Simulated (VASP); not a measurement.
Set up this calculation in VASP 6.6.1, as the native input.

| Property | Result |
| --- | --- |
| Task | single point |
| Functional | r2SCAN |
| Potentials or basis | VASP PAW PBE potentials, release 64 (Hf_pv, O) |
| Cutoff | 520 eV |
| k mesh | 6 × 6 × 6 |
| Occupations | gaussian, width 0.02 eV |
| Spin | no spin polarisation |
| Dipole correction | no |
| Further INCAR settings | ALGO = Normal; EDIFF = 1e-07; NBANDS = 31 |

Crystal: HfO2.

```
Hf O
1.0
     3.57682    0.00000    0.00000
     0.00000    3.57682    0.00000
     0.00000    0.00000    5.20267
Hf O
2 4
Direct
  0.50000 0.50000 0.50000
  0.00000 0.00000 0.00000
  0.00000 0.50000 0.69616
  0.50000 0.00000 0.80384
  0.50000 0.00000 0.30384
  0.00000 0.50000 0.19616
```

The input as run:

POSCAR

```
HfO2
1.0
    3.5768243313      0.0000000000      0.0000000000
    0.0000000000      3.5768243313      0.0000000000
    0.0000000000      0.0000000000      5.2026739501
Hf O
2 4
Direct
    0.5000000000      0.5000000000      0.5000000000
    0.0000000000      0.0000000000      0.0000000000
    0.0000000000      0.5000000000      0.6961635351
    0.5000000000      0.0000000000      0.8038364649
    0.5000000000      0.0000000000      0.3038364649
    0.0000000000      0.5000000000      0.1961635351
```

INCAR.step1

```
PREC = Accurate ; ENCUT = 520
ISMEAR = 0 ; SIGMA = 0.02
LREAL = False ; LASPH = True
NELM = 80 ; NBANDS = 31
GGA = PE ; ALGO = Normal
EDIFF = 1E-4 ; LWAVE = True
LCHARG = False
```

INCAR.step2

```
PREC = Accurate ; ENCUT = 520
EDIFF = 1E-7 ; ISMEAR = 0
SIGMA = 0.02 ; LREAL = False
LASPH = True ; NELM = 80
ALGO = Normal ; ISIF = 2
LWAVE = False ; LCHARG = False
METAGGA = R2SCAN ; LMIXTAU = True
NBANDS = 31 ; ISTART = 1
```

KPOINTS

```
regular mesh
0
Gamma
  6 6 6
```

Potentials or basis: VASP PAW PBE potentials, release 64 (Hf_pv, O).

Command:

```console
$ cat potpaw_PBE.64/Hf_pv/POTCAR potpaw_PBE.64/O/POTCAR > POTCAR
$ cp INCAR.step1 INCAR
$ mpirun -np 1 vasp_std > vasp.out
$ cp INCAR.step2 INCAR
$ mpirun -np 1 vasp_std > vasp.out
```

It gave:

| Property | Result |
| --- | --- |
| Pressure | -3.6 GPa |
| Largest force | 0.068 eV/Å |
| Band gap on the k mesh | 5.24 eV (least direct gap 5.32 eV) |

Caveat: the cell stands under tension; the PAW data sets were made with another functional, which shifts forces and pressure a little; spin-orbit coupling is left out, which moves the levels of the heavy elements.

Wall time 7.3 min on 1 thread of AMD EPYC 7R43 64-Core Processor (Zen 3), on a shared host, peak memory 0.18 GiB.
